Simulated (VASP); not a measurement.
Set up this calculation in VASP 6.6.1, as the native input.

```yaml
Task: relaxation of cell and atoms
Functional: LDA
Potentials_or_basis: VASP PAW LDA potentials, release 64 (Ba_sv, Zr_sv, O)
Cutoff: 600 eV
k_mesh: 6 × 6 × 6
Occupations: gaussian, width 0.02 eV
Spin: no spin polarisation
Dipole_correction: no
Further_INCAR_settings: ALGO = Normal; EDIFF = 1e-07; IBRION = 2; EDIFFG = -0.002; NSW = 100; ISIF = 3
```

The structure of BaZrO3 lies in POSCAR:

```
BaZrO3
1.0
    4.2000000000      0.0000000000      0.0000000000
    0.0000000000      4.2000000000      0.0000000000
    0.0000000000      0.0000000000      4.2000000000
Ba Zr O
1 1 3
Direct
    0.0000000000      0.0000000000      0.0000000000
    0.5000000000      0.5000000000      0.5000000000
    0.5000000000      0.5000000000      0.0000000000
    0.0000000000      0.5000000000      0.5000000000
    0.5000000000      0.0000000000      0.5000000000
```

These files were run (other wordings do the same):

INCAR

```
PREC     = Accurate       # precision mode
ENCUT    = 600            # plane-wave cutoff, eV
EDIFF    = 1E-7           # SCF threshold, eV
ISMEAR   = 0              # smearing method
SIGMA    = 0.02           # smearing width, eV
LREAL    = False          # projectors in reciprocal space
LASPH    = True           # aspherical terms in the spheres
NELM     = 120            # most SCF steps
ALGO     = Normal         # electronic algorithm
ISIF     = 3              # what is computed and relaxed
LWAVE    = False          # write WAVECAR
LCHARG   = False          # write CHGCAR
IBRION   = 2              # ionic algorithm
NSW      = 100            # ionic steps
EDIFFG   = -0.002         # ionic threshold
GGA_COMPAT= False        
NELMIN   = 4
```

KPOINTS

```
Automatic mesh
0
Gamma
  6 6 6
```

Potentials or basis: VASP PAW LDA potentials, release 64 (Ba_sv, Zr_sv, O).

Run with:

```sh
$ cat potpaw_LDA.64/Ba_sv/POTCAR potpaw_LDA.64/Zr_sv/POTCAR potpaw_LDA.64/O/POTCAR > POTCAR
$ mpirun -np 1 vasp_std > vasp.out
```

Results of the run:

```
Relaxed volume                        : 14.37 Å³/atom
Relaxed cell                          : a = 4.158 Å, b = 4.158 Å, c = 4.158 Å, α = 90.00°, β = 90.00°, γ = 90.00°
Space group after relaxing (to 0.1 Å) : Pm-3m (No. 221)
Energy gained by relaxing             : 7.0 meV/atom
Ionic steps                           : 6
Pressure after relaxing               : 0.0 GPa
Band gap on the k mesh                : 3.12 eV (least direct gap 3.31 eV)
```

Caveat: spin-orbit coupling is left out, which moves the levels of the heavy elements.

Run time: 2.7 min on 1 thread of Intel Xeon 8481C (shared host), peak memory 0.22 GiB.
